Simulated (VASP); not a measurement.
Set up this calculation in VASP 6.6.1, as the native input.

| Quantity | Value |
| --- | --- |
| Task | relaxation of cell and atoms |
| Functional | PBE |
| Potentials or basis | VASP PAW PBE potentials, release 64 (Er_3, C), 4f in core |
| Cutoff | 600 eV |
| k mesh | 4 × 4 × 4 |
| Occupations | gaussian, width 0.2 eV |
| Spin | no spin polarisation |
| Dipole correction | no |
| Further INCAR settings | ALGO = Normal; EDIFF = 1e-07; IBRION = 2; EDIFFG = -0.08; NSW = 36; ISIF = 3 |

The structure of ErC3 lies in POSCAR:

```
ErC3
1.0
    0.0000000000      4.0953029100      4.0953029100
    4.0953029100      0.0000000000      4.0953029100
    4.0953029100      4.0953029100      0.0000000000
Er C
2 6
Direct
    0.5000000000      0.5000000000      0.5000000000
    0.7500000000      0.7500000000      0.7500000000
    0.4779291500      0.0220708500      0.0220708500
    0.0220708500      0.4779291500      0.4779291500
    0.0220708500      0.4779291500      0.0220708500
    0.4779291500      0.0220708500      0.4779291500
    0.0220708500      0.0220708500      0.4779291500
    0.4779291500      0.4779291500      0.0220708500
```

The cell was generated, and may not be a known phase.

These files were run (other wordings do the same):

INCAR

```
  PREC = Accurate
  ENCUT = 600
  EDIFF = 1E-7
  ISMEAR = 0
  SIGMA = 0.2
  LREAL = F
  LASPH = T
  NELM = 200
  ALGO = Normal
  ISIF = 3
  LWAVE = F
  LCHARG = F
  GGA = PE
  IBRION = 2
  NSW = 36
  EDIFFG = -0.08
  GGA_COMPAT = F
  NELMIN = 4
  LMAXMIX = 6
```

KPOINTS

```
Automatic mesh
0
Gamma
  4 4 4
```

Potentials or basis: VASP PAW PBE potentials, release 64 (Er_3, C), 4f in core.

Launch:

```console
$ cat potpaw_PBE.64/Er_3/POTCAR potpaw_PBE.64/C/POTCAR > POTCAR
$ mpirun -np 1 vasp_std > vasp.out
```

Results of the run:

* Relaxed volume: 11.91 Å³/atom
* Relaxed cell: a = 5.127 Å, b = 5.127 Å, c = 5.127 Å, α = 60.00°, β = 60.00°, γ = 60.00°
* Space group after relaxing (to 0.1 Å): F-43m (No. 216)
* Pressure after relaxing: 1.0 GPa
* Largest force after relaxing: 0.031 eV/Å
* Band gap on the k mesh: zero (bands 21 and 22 overlap by 1.59 eV)

Caveat: the volume moved by over 15 % at a fixed basis, so the end points are rough; spin-orbit coupling is left out, which moves the levels of the heavy elements; the 4f electrons are frozen in the core, so they carry no moment and show no levels.

Wall time 7 min on 1 thread of AMD EPYC 9R45 96-Core Processor (Zen 5) (shared host), peak memory 0.35 GiB.
